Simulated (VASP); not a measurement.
Co: relaxation of cell and atoms with BLYP+D3(BJ)

Co:

```
Co
1.0
     2.48737    0.00000    0.00000
    -1.24368    2.15412    0.00000
     0.00000    0.00000    4.06329
Co
2
Direct
  0.66667 0.33333 0.25986
  0.33333 0.66667 0.74014
```

* Program: VASP 6.6.1
* Task: relaxation of cell and atoms
* Functional: BLYP
* Dispersion: D3(BJ)
* Potentials or basis: VASP PAW PBE potentials, release 64 (Co)
* Cutoff: 600 eV
* k mesh: 14 × 14 × 8
* Occupations: fermi-dirac, width 0.1 eV
* Spin: collinear spin, antiferromagnetic start
* Starting moments: [2.5, -2.5] μB
* Dipole correction: no
* Further INCAR settings: ALGO = Normal; EDIFF = 1e-07; IBRION = 2; EDIFFG = -0.01; NSW = 80; ISIF = 3

```yaml
Relaxed_volume: 10.12 Å³/atom
Relaxed_cell: a = 2.439 Å, b = 2.439 Å, c = 3.930 Å, α = 90.00°, β = 90.00°, γ = 120.00°
Space_group_after_relaxing_to_0.1_Å: P6_3/mmc (No. 194)
Energy_gained_by_relaxing: 53.8 meV/atom
Ionic_steps: 8
Pressure_after_relaxing: 0.0 GPa
Band_gap_on_the_k_mesh: zero (filled and empty bands overlap)
Net_moment: 0.00 μB per cell
Valence_electrons_inside_the_program's_atomic_spheres: Co 8.44
Dispersion_energy_per_atom: -1.025 eV
```

Stress tensor (GPa, compression positive):
```
 0.03  0.00  0.00
 0.00  0.03  0.00
 0.00  0.00 -0.06
```

Step by step:
| step | energy change (eV) | largest force (eV/Å) | pressure (GPa) | volume (Å³) |
| --- | --- | --- | --- | --- |
| 1 | 0.0000 | 0.6006 | -14.44 | 21.77 |
| 2 | -0.0102 | 0.3218 | 22.81 | 18.82 |
| 3 | -0.0928 | 0.5467 | 1.68 | 20.15 |
| 4 | -0.1073 | 0.0445 | 0.85 | 20.18 |
| 5 | -0.1074 | 0.0102 | 0.87 | 20.18 |
| 6 | -0.1074 | 0.0093 | -1.00 | 20.32 |
| 7 | -0.1076 | 0.0003 | -0.06 | 20.25 |
| 8 | -0.1076 | 0.0007 | 0.00 | 20.24 |

Final structure:
```
CELL_PARAMETERS angstrom
2.43898 0.00000 0.00000
-1.21949 2.11222 0.00000
0.00000 0.00000 3.92976
ATOMIC_POSITIONS crystal
Co 0.66667 0.33333 0.25001
Co 0.33333 0.66667 0.74999
```

Levels at points of the mesh, in eV from the Fermi level:
Spin up:
| k point | band 7 | band 8 | band 9 | band 10 | band 11 | band 12 |
| --- | --- | --- | --- | --- | --- | --- |
| (0.00, 0.00, 0.00) | -1.58 | -1.19 | -1.19 | 0.11 | 0.11 | 0.19 |
| (0.50, 0.00, 0.00) | -1.51 | 0.26 | 0.39 | 0.44 | 2.13 | 4.20 |
| (0.00, 0.00, 0.50) | -2.03 | -2.03 | -0.25 | -0.25 | -0.25 | -0.25 |
| (0.50, 0.00, 0.50) | -0.31 | -0.31 | 0.37 | 0.37 | 2.12 | 2.12 |
Spin down:
```tsv
k point	band 7	band 8	band 9	band 10	band 11	band 12
(0.00, 0.00, 0.00)	-1.58	-1.19	-1.19	0.11	0.11	0.19
(0.50, 0.00, 0.00)	-1.51	0.26	0.39	0.44	2.13	4.20
(0.00, 0.00, 0.50)	-2.03	-2.03	-0.25	-0.25	-0.25	-0.25
(0.50, 0.00, 0.50)	-0.31	-0.31	0.37	0.37	2.12	2.12
```

It took 8 min on 1 thread of Intel(R) Xeon(R) Platinum 8375C CPU @ 2.90GHz (Ice Lake) (shared host), peak memory 0.24 GiB.

Caveat: the dispersion term is far too large for a dense solid, which distorts pressure and volume; the moments typed at the start vanished in this run; the PAW data sets were made with another functional, which shifts forces and pressure a little.
